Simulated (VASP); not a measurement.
A run of VASP 6.6.1 is set up as follows.

Contents of INCAR:

```
PREC = Accurate
ENCUT = 600
EDIFF = 1E-7
ISMEAR = -1
SIGMA = 0.05
LREAL = Auto
LASPH = T
NELM = 60
ALGO = Normal
ISIF = 3
LWAVE = F
LCHARG = F
GGA = PS
IBRION = 2
NSW = 100
EDIFFG = -0.01
```

KPOINTS

```
Automatic mesh
0
Gamma
  2 2 2
```

File POSCAR:

```
CdTe
1.0
   -0.1190454229      6.3952473456      6.4450515410
    6.3761904865     -0.1215116733      6.4475177913
    6.3757828101      6.3973059196     -0.1211039969
Cd Te
8 8
Direct
    0.0128133773     -0.0110521892      0.0010450828
   -0.0091383621      0.0112694579      0.4946731286
   -0.0124935625      0.5000649784      0.0082311691
    0.0057070578      0.4838934499      0.5085149553
    0.4985240797      0.0035913725      0.0093759409
    0.4976684375     -0.0008592461      0.5117737744
    0.4901241765      0.4841792153      0.0109905314
    0.5126091288      0.5063992648      0.4869134406
    0.1264279765      0.1210771531      0.1166845295
    0.1274723583      0.1227245550      0.6187983293
    0.1293611735      0.6303888943      0.1186185250
    0.1145412430      0.6300208055      0.6147610213
    0.6145082012      0.1399971075      0.1202459298
    0.6262593308      0.1262863220      0.6260149355
    0.6273843903      0.6247998680      0.1345233987
    0.6102514003      0.6353844672      0.6324533571
```

Potentials or basis: VASP PAW PBE potentials, release 64 (Cd, Te).

Launch:

```bash
$ cat potpaw_PBE.64/Cd/POTCAR potpaw_PBE.64/Te/POTCAR > POTCAR
$ mpirun -np 1 vasp_std > vasp.out
```

Question: Predict the band gap on the k mesh.

Answer: 0.61 eV.

Question: Predict the relaxed cell.

Answer: a = 9.208 Å, b = 9.206 Å, c = 9.204 Å, α = 59.98°, β = 59.95°, γ = 59.95°.

Final structure:
```
Cd Te
1.0
     0.00367    6.51136    6.51138
     6.50805    0.00434    6.51126
     6.50587    6.50990    0.00333
Cd Te
8 8
Cartesian
  6.5024 6.5122 13.0024
  3.2502 9.7466 6.5094
  9.7599 12.9997 9.7616
  6.5088 9.7597 9.7484
  0.0269 3.2553 3.2599
  3.2825 6.5195 3.2506
  3.2757 3.2664 6.5015
  6.5326 6.5104 6.5152
  1.6221 1.6065 1.6222
  4.8765 4.8746 1.6117
  4.8741 1.6230 4.8606
  8.1298 4.8642 4.8786
  1.6500 4.8947 4.8773
  4.9036 8.1369 4.8892
  4.9039 4.8801 8.1388
  8.1594 8.1443 8.1335
```

Caveat: semilocal functionals underestimate gaps, and a narrow one can read as zero; spin-orbit coupling is left out, which moves the levels of the heavy elements.

The PBEsol cell relaxation behind this (16 atoms in its input) needed 2.6 h on one MPI rank of Intel Xeon 6975P-C (Granite Rapids). The host was shared with other jobs.
